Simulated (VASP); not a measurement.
Al5Si2P5 (an interface model): single point with HSE06

System: Al5Si2P5 (an interface model).

```
Al Si P
1.0
     2.73500   -2.73500    0.00000
     0.00000    0.00000    5.47000
    -8.21086   -8.21086    0.00000
Al Si P
5 2 5
Direct
  0.00000 0.99192 0.66747
  0.00000 0.99193 0.33087
  0.50000 0.49245 0.49916
  0.50000 0.50466 0.83330
  0.50000 0.50466 0.16504
  0.00000 0.01439 0.99919
  0.50000 0.77404 0.99918
  0.00000 0.24227 0.49917
  0.00000 0.24902 0.83519
  0.00000 0.24906 0.16315
  0.50000 0.74281 0.33446
  0.50000 0.74279 0.66388
```

```json
{"Program": "VASP 6.6.1", "Task": "single point", "Functional": "HSE06", "Potentials or basis": "VASP PAW PBE potentials, release 64 (Al, Si, P)", "Cutoff": "400 eV", "k mesh": "4 × 3 × 1", "Occupations": "fermi-dirac, width 0.05 eV", "Spin": "no spin polarisation", "Dipole correction": "no", "Grid for exact exchange (PRECFOCK)": "Fast", "Further INCAR settings": "ALGO = Normal; EDIFF = 1e-06; NBANDS = 36", "Share of exact exchange": "0.25", "Screening parameter": "0.2079 1/Å"}
```

```yaml
Pressure: 0.3 GPa
Largest_force: 0.066 eV/Å
Band_gap_on_the_k_mesh: 1.86 eV
```

Forces on the atoms (eV/Å):
```
Al   0.009  0.009  0.017
Al  -0.009 -0.009  0.018
Al  -0.001 -0.001 -0.001
Al   0.015  0.015  0.028
Al  -0.015 -0.015  0.029
Si   0.001  0.001  0.016
Si   0.000  0.000  0.019
P    0.001  0.001  0.000
P   -0.031 -0.031 -0.050
P    0.030  0.030 -0.051
P   -0.001 -0.001 -0.013
P    0.001  0.001 -0.013
```

Stress tensor (GPa, compression positive):
```
 0.72  0.67  0.00
 0.67  0.72  0.00
 0.00  0.00 -0.60
```

Levels at points of the mesh, in eV from the valence-band top:
```
           k point  band 20  band 21  band 22  band 23  band 24  band 25  band 26  band 27  band 28  band 29
(0.00, 0.00, 0.00)    -0.76    -0.59    -0.10    -0.02     0.00     1.86     2.60     3.07     3.29     4.05
(0.50, 0.00, 0.00)    -2.80    -2.27    -2.17    -1.66    -0.34     2.40     2.42     2.68     2.76     3.09
```

Run time: 10 min on 1 thread of Intel(R) Xeon(R) Platinum 8375C CPU @ 2.90GHz (Ice Lake), on a shared host, peak memory 0.38 GiB.

Caveat: the k points lie up to 0.54 Å⁻¹ apart; the PAW data sets were made with another functional, which shifts forces and pressure a little.
